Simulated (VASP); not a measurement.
# Ba7Zn4N8 (a cell with a defect) in VASP: single point with LDA

Aim: the single point of Ba7Zn4N8 (a cell with a defect) with LDA.

Program: VASP 6.6.1. These are calculated values, not measurements. Logs are shortened: lines on timing, memory, paths and dates and some standing lists are left out, and cuts for length are marked.

## (1) The cell of the first run

The cell holds a defect, 19 atoms: a = 8.248 Å, b = 8.248 Å, c = 7.109 Å, α = 73.14°, β = 73.14°, γ = 90.00°.

## (2) Single point, LDA

INCAR reads:

```
  PREC = Accurate
  ENCUT = 520
  EDIFF = 1E-7
  ISMEAR = 0
  SIGMA = 0.1
  LREAL = Auto
  LASPH = True
  NELM = 80
  ALGO = Normal
  ISIF = 2
  LWAVE = False
  LCHARG = False
  NBANDS = 94
```

KPOINTS reads:

```
regular mesh
0
Gamma
  2 2 2
```

POSCAR reads:

```
Ba7Zn4N8
1.0
    0.0000000000      8.2478060000     -0.0000003200
    8.2478060000      0.0000000000     -0.0000003200
    2.0619512500      2.0619512500     -6.4833271600
Ba Zn N
7 4 8
Direct
    0.1748809687      0.1711950187      0.3010850511
    0.3135699427      0.3592336016      0.6522093796
    0.3229832917      0.8231856485      0.7030585563
    0.6636782666      0.1639451254      0.3344416658
    0.8260652428      0.3261855172      0.6944325838
    0.6714317152      0.6750046654      0.3013182153
    0.8581977509      0.8143677917      0.6530369917
   -0.0021571900      0.0087149135     -0.0162981135
   -0.0150572531      0.4849465055      0.0373375959
    0.5016332783      0.0007844465      0.0171905314
    0.5084688491      0.4978690605     -0.0163982658
    0.0755628951      0.0735564221      0.7049613323
    0.4522033878      0.4153476470      0.2583160900
    0.0623717871      0.5625383769      0.7647540650
    0.4469338087      0.9471023383      0.2934568173
    0.5643186638      0.0618188475      0.7422693134
    0.8973042711      0.3973380983      0.3107277384
    0.5732817152      0.5751742184      0.7048486864
    0.9149635823      0.9524838634      0.2583920819
```

Potentials or basis: VASP PAW LDA potentials, release 64 (Ba_sv, Zn, N).

Command:

```
> cat potpaw_LDA.64/Ba_sv/POTCAR potpaw_LDA.64/Zn/POTCAR potpaw_LDA.64/N/POTCAR > POTCAR
> mpirun -np 1 vasp_std > vasp.out
```

OUTCAR:

```text
PREC = Accurate
   ENCUT = 520
   EDIFF = 1E-7
   ISMEAR = 0
   LREAL = Auto
   LASPH = True
   NELM = 80
   ISIF = 2

 ion  position               nearest neighbor table
   1  0.175  0.171  0.301-  12 2.62  15 2.91  13 2.94  19 2.94  17 2.95   9 3.40  10 3.44   8 3.56
                            11 3.58   7 3.70   2 3.72   5 3.89   3 3.89   4 4.11   4 4.15   2 4.22
   2  0.314  0.359  0.652-  13 2.60  14 2.75  12 2.93  18 2.96  16 3.25   8 3.63  11 3.63   9 3.64
                             6 3.70   1 3.72   4 3.79   5 3.95   3 3.95   1 4.22   5 4.33   3 4.33
   3  0.323  0.823  0.703-  15 2.67  14 2.89  12 2.90  18 2.91  16 2.92   8 3.49  11 3.49  10 3.62
                             9 3.68   4 3.76   1 3.89   6 3.90   2 3.95   7 3.95   7 4.33   2 4.33
   4  0.664  0.164  0.334-  16 2.64  17 2.66  15 2.66  19 2.74  13 2.74   9 3.46  10 3.49  11 3.65
                             8 3.65   5 3.76   3 3.76   7 3.79   2 3.79   1 4.11   6 4.11   5 4.15
   5  0.826  0.326  0.694-  17 2.50  18 2.93  12 2.93  16 2.95  14 3.00  11 3.41   8 3.41  10 3.53
                             9 3.62   4 3.76   6 3.89   1 3.89   2 3.95   7 3.95   4 4.15   7 4.32
   6  0.671  0.675  0.301-  18 2.62  15 2.91  19 2.93  13 2.94  17 2.95   9 3.40  10 3.43  11 3.57
                             8 3.58   2 3.70   7 3.72   5 3.89   3 3.90   4 4.11   4 4.15   7 4.21
   7  0.858  0.814  0.653-  19 2.60  14 2.76  18 2.94  12 2.96  16 3.21  11 3.63   8 3.63   9 3.65
                             1 3.70   6 3.72   4 3.79   3 3.95   5 3.95   6 4.21   5 4.32   3 4.33
   8  0.998  0.009  0.984-  19 1.79  12 1.81   5 3.41   3 3.49   1 3.56   6 3.58   7 3.63   2 3.63
                             4 3.65
   9  0.985  0.485  0.037-  14 1.77  17 1.79   1 3.40   6 3.40   4 3.46   5 3.62   2 3.64   7 3.65
                             3 3.68
  10  0.502  0.001  0.017-  16 1.78  15 1.80   6 3.43   1 3.44   4 3.49   5 3.53   3 3.62
  11  0.508  0.498  0.984-  13 1.79  18 1.81   5 3.41   3 3.49   6 3.57   1 3.58   7 3.63   2 3.63
                             4 3.65
  12  0.076  0.074  0.705-   8 1.81   1 2.62   3 2.90   5 2.93   2 2.93   7 2.96
  13  0.452  0.415  0.258-  11 1.79   2 2.60   4 2.74   1 2.94   6 2.94
  14  0.062  0.563  0.765-   9 1.77   2 2.75   7 2.76   3 2.89   5 3.00
  15  0.447  0.947  0.293-  10 1.80   4 2.66   3 2.67   1 2.91   6 2.91
  16  0.564  0.062  0.742-  10 1.78   4 2.64   3 2.92   5 2.95   7 3.21   2 3.25
  17  0.897  0.397  0.311-   9 1.79   5 2.50   4 2.66   6 2.95   1 2.95
  18  0.573  0.575  0.705-  11 1.81   6 2.62   3 2.91   5 2.93   7 2.94   2 2.96
  19  0.915  0.952  0.258-   8 1.79   7 2.60   4 2.74   6 2.93   1 2.94

  LATTYP: Found a base centered monoclinic cell.
 ALAT       =    11.6641591050
 B/A-ratio  =     1.0000000000
 C/A-ratio  =     0.6094674378
 COS(beta)  =    -0.4101941871

  Lattice vectors:

 A1 = (   0.0000000000,  -8.2478060000,   0.0000003200)
 A2 = (  -8.2478060000,   0.0000000000,   0.0000003200)
 A3 = (   2.0619512500,   2.0619512500,  -6.4833271600)

Analysis of symmetry for initial positions (statically):
=====================================================================
[... 158 lines left out ...]
   IALGO  =     38    algorithm
   IMIX   =      4    mixing-type and parameters
     AMIX     =   0.40;   BMIX     =  1.00
     AMIX_MAG =   1.60;   BMIX_MAG =  1.00
  volume/ion in A,a.u.               =      23.21       156.65
  Fermi-wavevector in a.u.,A,eV,Ry     =   1.162703  2.197191 18.393432  1.351879
  Thomas-Fermi vector in A             =   2.299261
   LORBIT       =      0    0 simple, 1 ext, 2 COOP (PROOUT), +10 PAW based schemes
   GGA     = CA    functional components
   LHFCALC =     F    Hartree Fock is set to
   AEXX    =    0.0000 exact exchange contribution
   IVDW    =     0    specifies the selected vdW correction
   LEPSILON=     F    determine dielectric tensor
   LRPA    =     F    only Hartree local field effects (RPA)
 non-spin polarized calculation
 Gauss-broadening in eV      SIGMA  =   0.10
  energy-cutoff  :      520.00
  volume of cell :      441.04
 maximum number of plane-waves:     11927
 NGX is ok and might be reduce to    64
   NGX = 31   NGY = 31   NGZ = 27

 number of electron     157.9999994 magnetization

 Free energy of the ion-electron system (eV)
  ---------------------------------------------------
  ext. energy  EPLUGINS =         0.00000000
  ---------------------------------------------------
  free energy    TOTEN  =      -101.72955109 eV

  energy without entropy =     -101.65037355  energy(sigma->0) =     -101.68996232

 E-fermi :   1.4032     XC(G=0):  -9.4354

 val. band max:        1.4025790781   @ k =   0.0000   0.0000   0.0000
 cond. band min:       1.4313533590   @ k =   0.0000   0.5000  -0.0000
 fundamental gap:      0.0287742809
 Fermi energy:         1.4031636174

 k-point     1 :       0.0000    0.0000    0.0000
  band No.  band energies     occupation
      1     -25.3605      2.00000
      2     -25.2959      2.00000
      3     -25.2134      2.00000
      4     -25.1728      2.00000
      5     -25.0927      2.00000
      6     -25.0367      2.00000
[... 741 lines left out ...]
     90       4.9910      0.00000
     91       5.1149      0.00000
 [bands above 91 left out]

------------------------ aborting loop because EDIFF is reached ----------------------------------------

  FORCE on cell =-STRESS in cart. coord.  units (eV):
  Direction    XX          YY          ZZ          XY          YZ          ZX
  --------------------------------------------------------------------------------------
  -------------------------------------------------------------------------------------
  Total       -6.3579719     -6.3569118     -2.8926283     -0.7180235      0.0050284      0.0119291
  in kB      -23.0969369    -23.0930857    -10.5082020     -2.6084014      0.0182669      0.0433354
  external PRESSURE =     -18.8994082 kB  Pullay stress =       0.0000000 kB

 VOLUME and BASIS-vectors are now :
 -----------------------------------------------------------------------------
  energy-cutoff  :      520.00
  volume of cell :      441.04
      direct lattice vectors                 reciprocal lattice vectors
     0.000000000  8.247806000 -0.000000320     0.000000001  0.121244366  0.038560444
     8.247806000  0.000000000 -0.000000320     0.121244366  0.000000001  0.038560444
     2.061951250  2.061951250 -6.483327160    -0.000000006 -0.000000006 -0.154241796

 POSITION                                       TOTAL-FORCE (eV/Angst)
 -----------------------------------------------------------------------------------
      2.03281      2.06321     -1.95203         0.001710     -0.008003      0.167283
      4.30771      3.93109     -4.22849        -0.020760      0.027616     -0.151364
      8.23915      4.11358     -4.55816        -0.006733     -0.003941     -0.138438
      2.04179      6.16349     -2.16830         0.000115     -0.000447      0.098706
      4.12220      8.24511     -4.50223         0.024888      0.025944     -0.240601
      6.18861      6.15914     -1.95354        -0.009814      0.002171      0.172244
[... 11 lines left out ...]
      6.19729      6.18168     -4.56976        -0.003191     -0.000375      0.019564
      8.38869      8.07923     -1.67524        -0.015484      0.018856      0.002442
 -----------------------------------------------------------------------------------
    total drift:                                0.001780      0.003529     -0.001252

  FREE ENERGIE OF THE ION-ELECTRON SYSTEM (eV)
  ---------------------------------------------------
  free  energy   TOTEN  =      -101.7295510918 eV

  energy  without entropy=     -101.6503735455  energy(sigma->0) =     -101.68996232
```

OSZICAR:

```text
N       E                     dE             d eps       ncg     rms          rms(c)
DAV:   1     0.165074624964E+04    0.16507E+04   -0.69121E+04  1504   0.170E+03
DAV:   2     0.159735047961E+03   -0.14910E+04   -0.14260E+04  1664   0.426E+02
[... 15 lines left out ...]
DAV:  18    -0.101729543325E+03   -0.94573E-05   -0.88332E-05  1808   0.439E-02    0.179E-02
DAV:  19    -0.101729547981E+03   -0.46564E-05   -0.22837E-05  1976   0.240E-02    0.108E-02
DAV:  20    -0.101729551411E+03   -0.34304E-05   -0.90802E-06  1872   0.126E-02    0.829E-03
DAV:  21    -0.101729551110E+03    0.30103E-06   -0.42235E-06  1912   0.848E-03    0.295E-03
DAV:  22    -0.101729551077E+03    0.33595E-07   -0.12200E-06  1728   0.378E-03    0.152E-03
DAV:  23    -0.101729551092E+03   -0.15121E-07   -0.47128E-07  1280   0.213E-03
   1 F= -.10172955E+03 E0= -.10168996E+03  d E =-.791775E-01
```

Wall time 27 min (1 thread of AMD EPYC 7R43 (Zen 3), shared host); peak memory 0.45 GiB.

Results:

```
Free energy            : -101.7296 eV
Pressure               : -1.9 GPa
Largest force          : 0.243 eV/Å
Band gap on the k mesh : zero (bands 79 and 80 overlap by 0.14 eV)
```

Forces on the atoms (eV/Å):
```
Ba   0.002 -0.008  0.167
Ba  -0.021  0.028 -0.151
Ba  -0.007 -0.004 -0.138
Ba   0.000  0.000  0.099
Ba   0.025  0.026 -0.241
Ba  -0.010  0.002  0.172
Ba   0.023 -0.021 -0.143
Zn  -0.013  0.012  0.008
Zn   0.017  0.014 -0.003
Zn  -0.013 -0.014  0.007
Zn   0.011 -0.015  0.008
N    0.003 -0.003  0.024
N    0.017 -0.014  0.010
N   -0.004 -0.007  0.130
N   -0.069 -0.071 -0.064
N    0.002  0.001  0.064
N    0.054  0.056  0.028
N   -0.003  0.000  0.020
N   -0.015  0.019  0.002
```

Caveat: the k points lie up to 0.48 Å⁻¹ apart; spin-orbit coupling is left out, which moves the levels of the heavy elements.

The gap in the log of VASP goes by the Fermi energy; the results here count the filled bands.